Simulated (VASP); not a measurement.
Runs of VASP 6.6.1 on RaS. The structure is that of space group P-6m2 (No. 187), or close to it. The cells are those of the table. 

| task | level | cell | k mesh | cutoff (eV) | gap on the mesh (eV) | pressure (GPa) |
| --- | --- | --- | --- | --- | --- | --- |
| single point | PBE | a = 4.711, b = 4.711, c = 4.598 Å, angles 90.0, 90.0, 120.0°, 2 atoms | 6 × 6 × 4 | 520 | 1.54 | (a) |
| relaxation of shape and atoms at fixed volume | PBE | relaxed from a = 4.717, b = 4.717, c = 4.218 Å, angles 90.0, 90.0, 120.0°, 2 atoms | 6 × 6 × 4 | 600 | 1.81 | -3.5 |
| single point | PBE | a = 4.717, b = 4.717, c = 4.218 Å, angles 90.0, 90.0, 120.0°, 2 atoms | 6 × 6 × 4 | 520 | 1.80 | -3.5 |
| single point | r2SCAN | a = 4.485, b = 4.485, c = 4.092 Å, angles 90.0, 90.0, 120.0°, 2 atoms | 6 × 6 × 6 | 520 | 2.44 | (b) |

Alike in all rows: potentials or basis VASP PAW PBE potentials, release 64 (Ra_sv, S); no spin polarisation; smearing gaussian 0.05 eV.

Task: Fill in the values left out.

Result: (a) -5.1; (b) 0.0.

Caveats: spin-orbit coupling is left out, which moves the levels of the heavy elements; the stress differs along the axes, from -9 to -3 GPa (at least some runs); the cell stands under tension (at least some runs); the PAW data sets were made with another functional, which shifts forces and pressure a little (at least some runs).

A k mesh can miss the band edges, and the runs leave out spin-orbit coupling on Ra.

Wall-clock times with 2 atoms in the input: PBE single point (2 runs), 18 to 19 s each; PBE cell relaxation, 44 s; r2SCAN single point, 78 s. They ran on one MPI rank of AMD EPYC 9R45 (Zen 5). Launch command: `mpirun -np 1 vasp_std > vasp.out`. Each time covers all that its run computed. The hosts were shared with other jobs, which can slow a run.
